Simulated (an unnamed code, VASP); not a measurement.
Two plane-wave programs on LuSc3F

The input INCAR:

```
SYSTEM = LuSc3F
PREC     = Accurate       ! precision mode
ENCUT    = 520            ! plane-wave cutoff, eV
EDIFF    = 1E-6           ! SCF threshold, eV
ISMEAR   = 0              ! smearing method
SIGMA    = 0.1            ! smearing width, eV
LREAL    = .False.        ! projectors in reciprocal space
LASPH    = .True.         ! aspherical terms in the spheres
NELM     = 150            ! most SCF steps
ALGO     = Normal         ! electronic algorithm
ISIF     = 2              ! what is computed and relaxed
LWAVE    = .False.        ! write WAVECAR
LCHARG   = .False.        ! write CHGCAR
ISPIN    = 2              ! spin polarisation
MAGMOM   = 0 1 1 1 0      ! initial moments
LORBIT   = 11             ! projections on sites
LMAXMIX  = 4              ! l up to which the mixer works
GGA      = PE             ! functional
NBANDS   = 44             ! bands
```

Contents of KPOINTS:

```
Automatic mesh
0
Gamma
  3 3 4
  0 0 0
```

The input POSCAR:

```
LuSc3F
1.0
    6.3556018157      0.0000000000      0.0000000000
   -3.1778009078      5.5041126287      0.0000000000
    0.0000000000      0.0000000000      4.1029341152
Lu Sc F
1 3 1
Direct
    0.0000000000      0.0000000000      0.4414694768
    0.5000000000      0.0000000000      0.7141895225
    0.0000000000      0.5000000000      0.7141895225
    0.5000000000      0.5000000000      0.7141895225
    0.0000000000      0.0000000000      0.9442516156
```

Input for the unnamed code:

```yaml
crystal:
  lattice:
    - [6.3556018157, 0.0, 0.0]
    - [-3.1778009078, 5.5041126287, 0.0]
    - [0.0, 0.0, 4.1029341152]
  atoms:
    - { symbol: Lu, position: [0.0, 0.0, 0.4414694768] }
    - { symbol: Sc, position: [0.5, 0.0, 0.7141895225], spin: 1.0 }
    - { symbol: Sc, position: [0.0, 0.5, 0.7141895225], spin: 1.0 }
    - { symbol: Sc, position: [0.5, 0.5, 0.7141895225], spin: 1.0 }
    - { symbol: F, position: [0.0, 0.0, 0.9442516156] }
basis:
  ecutwfc: 420
kpoints:
  mp_grid: { grid: [3, 3, 4] }
hamiltonian:
  xc: pbe
scf:
  occupations: { method: gaussian, width: 0.1 }
  lower_state_search: "off"
output:
  forces: true
  stress: true
  eigenvalues: true
  populations: true
magnetization:
  spin_polarized: true
```

Alike in both runs: task single point; functional PBE; k mesh 3 × 3 × 4; occupations gaussian, width 0.1 eV; collinear spin.

|  | VASP | unnamed code |
| --- | --- | --- |
| version | VASP 6.6.1 | unnamed code |
| potentials or method | VASP PAW PBE potentials, release 64 (Lu, Sc_sv, F) | scalar-relativistic, plane waves, PAW |
| plane-wave cutoff (eV) | 520 | 420 |
| valence electrons in the cell | 65 | 65 |

VASP gave:

| Item | Value |
| --- | --- |
| gap on the k mesh at the Fermi level (eV) | none |
| pressure (GPa) | 0.2 |
| traceless stress, the component that is largest in VASP (GPa) | 0.73 |
| rms of the force components (eV/Å) | 0.009 |
| net moment per atom (μB) | 0.00 |

Q: What did the unnamed code give for the same quantities?

A: gap on the k mesh at the Fermi level (eV): none; pressure (GPa): 0.0; traceless stress, the component that is largest in VASP (GPa): 0.28; rms of the force components (eV/Å): 0.007; net moment per atom (μB): 0.00.

Atom by atom the forces differ by 0.006 eV/Å (rms over components). A gap of «none» marks a metal or a gap that the smearing closes. The unnamed code's warnings: seeded moment not kept.

The k mesh is coarse, so the values compare programs but aren't converged. Spin-orbit coupling is off throughout.

How long it took:

- unnamed code: 57 s of wall time on 1 thread of an Intel Xeon at 2.5 GHz (Skylake/Cascade Lake), started by `dft run input.yaml --threads 1 --pin off --max-ram 2560MiB --backend cpu --events-out ev --progress --plain --runs-dir out`.

Each run was timed once on a host shared with other jobs, which can slow it. A run may also have computed things that aren't shown. The unnamed code was a development build.
